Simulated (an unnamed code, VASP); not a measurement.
# Ge13H7: VASP beside the unnamed code

The input INCAR:

```
  PREC = Accurate
  ENCUT = 520
  EDIFF = 1E-6
  ISMEAR = -1
  SIGMA = 0.1861
  LREAL = Auto
  LASPH = T
  NELM = 60
  ALGO = Normal
  ISIF = 2
  LWAVE = F
  LCHARG = F
  GGA = PE
  NBANDS = 110
```

Contents of KPOINTS:

```
Automatic mesh
0
Gamma
  4 3 3
```

Contents of POSCAR:

```
Ge13H7
1.0
    6.8906340000      0.2594100000      0.1123140000
    0.2594100000      7.1389950000      0.0092880000
    0.1123140000      0.0092880000      7.2079550000
H Ge
7 13
Direct
    0.1624994579      0.5239120730      0.8385066868
    0.2099898550      0.0241644275      0.3070928588
    0.7848432374      0.8417220007      0.1378578909
    0.6751519941      0.2494743504      0.0444628418
    0.3964160577      0.9357777794      0.7698817120
    0.2499089420      0.1727400364      0.6075352414
    0.6748303835      0.8831445093      0.1180793228
    0.0497221925      0.3328343843      0.9839611540
    0.4341558955      0.1571191920      0.9753215167
    0.0631356480      0.2808511941      0.5686048803
    0.9264306265      0.4967835866      0.2990004147
    0.5533071233      0.7680268804      0.3353337635
    0.7966889427      0.8275513547      0.7096722415
    0.6930095028      0.5104744529      0.9974861462
    0.2306064550      0.8999716001      0.0945130440
    0.7041544921      0.2462688333      0.3881239165
    0.9425477882      0.9691360334      0.4107479117
    0.4855979692      0.3119132770      0.6808770934
    0.3613474154      0.4573163613      0.2058933722
    0.2776679778      0.8095366436      0.6439691903
```

Input for the unnamed code:

```yaml
crystal:
  lattice:
    - [6.890634, 0.25941, 0.112314]
    - [0.25941, 7.138995, 0.009288]
    - [0.112314, 0.009288, 7.207955]
  atoms:
    - { symbol: H, position: [0.1624994579, 0.523912073, 0.8385066868] }
    - { symbol: H, position: [0.209989855, 0.0241644275, 0.3070928588] }
    - { symbol: H, position: [0.7848432374, 0.8417220007, 0.1378578909] }
    - { symbol: H, position: [0.6751519941, 0.2494743504, 0.0444628418] }
    - { symbol: H, position: [0.3964160577, 0.9357777794, 0.769881712] }
    - { symbol: H, position: [0.249908942, 0.1727400364, 0.6075352414] }
    - { symbol: H, position: [0.6748303835, 0.8831445093, 0.1180793228] }
    - { symbol: Ge, position: [0.0497221925, 0.3328343843, 0.983961154] }
    - { symbol: Ge, position: [0.4341558955, 0.157119192, 0.9753215167] }
    - { symbol: Ge, position: [0.063135648, 0.2808511941, 0.5686048803] }
    - { symbol: Ge, position: [0.9264306265, 0.4967835866, 0.2990004147] }
    - { symbol: Ge, position: [0.5533071233, 0.7680268804, 0.3353337635] }
    - { symbol: Ge, position: [0.7966889427, 0.8275513547, 0.7096722415] }
    - { symbol: Ge, position: [0.6930095028, 0.5104744529, 0.9974861462] }
    - { symbol: Ge, position: [0.230606455, 0.8999716001, 0.094513044] }
    - { symbol: Ge, position: [0.7041544921, 0.2462688333, 0.3881239165] }
    - { symbol: Ge, position: [0.9425477882, 0.9691360334, 0.4107479117] }
    - { symbol: Ge, position: [0.4855979692, 0.311913277, 0.6808770934] }
    - { symbol: Ge, position: [0.3613474154, 0.4573163613, 0.2058933722] }
    - { symbol: Ge, position: [0.2776679778, 0.8095366436, 0.6439691903] }
basis:
  ecutwfc: 420
kpoints:
  mp_grid: { grid: [4, 3, 3] }
hamiltonian:
  xc: pbe
scf:
  occupations: { method: fermi_dirac, width: 0.1861 }
output:
  forces: true
  stress: true
  eigenvalues: true
  populations: true
```

Alike in both runs: task single point; functional PBE; k mesh 4 × 3 × 3; occupations fermi-dirac, width 0.1861 eV; no spin polarisation.

|  | VASP | unnamed code |
| --- | --- | --- |
| version | VASP 6.6.1 | unnamed code |
| potentials or method | VASP PAW PBE potentials, release 64 (H, Ge_d) | scalar-relativistic, plane waves, PAW |
| plane-wave cutoff (eV) | 520 | 420 |
| valence electrons in the cell | 189 | 189 |

The unnamed code gave:

- gap on the k mesh at the Fermi level (eV): none
- rms of the force components (eV/Å): 0.709

**Question.** Estimate VASP's values.

**Answer.** gap on the k mesh at the Fermi level (eV): none; rms of the force components (eV/Å): 0.705.

Atom by atom the forces differ by 0.008 eV/Å (rms over components). A gap of «none» marks a metal or a gap that the smearing closes.

Run times:

|  | VASP | unnamed code |
| --- | --- | --- |
| wall time | not given | 56 s |
| run on | 1 core | 2 threads |
| processor | AMD EPYC 9R45 (Zen 5) | Arm Neoverse V2 |
| launch command | `mpirun -np 1 vasp_std > vasp.out` | `dft run input.yaml --threads 2 --pin off --max-ram 5120MiB --backend cpu --events-out ev --progress --plain --runs-dir out` |

Each run was timed once on a host shared with other jobs, which can slow it. A run may also have computed things that aren't shown. The unnamed code was a development build.
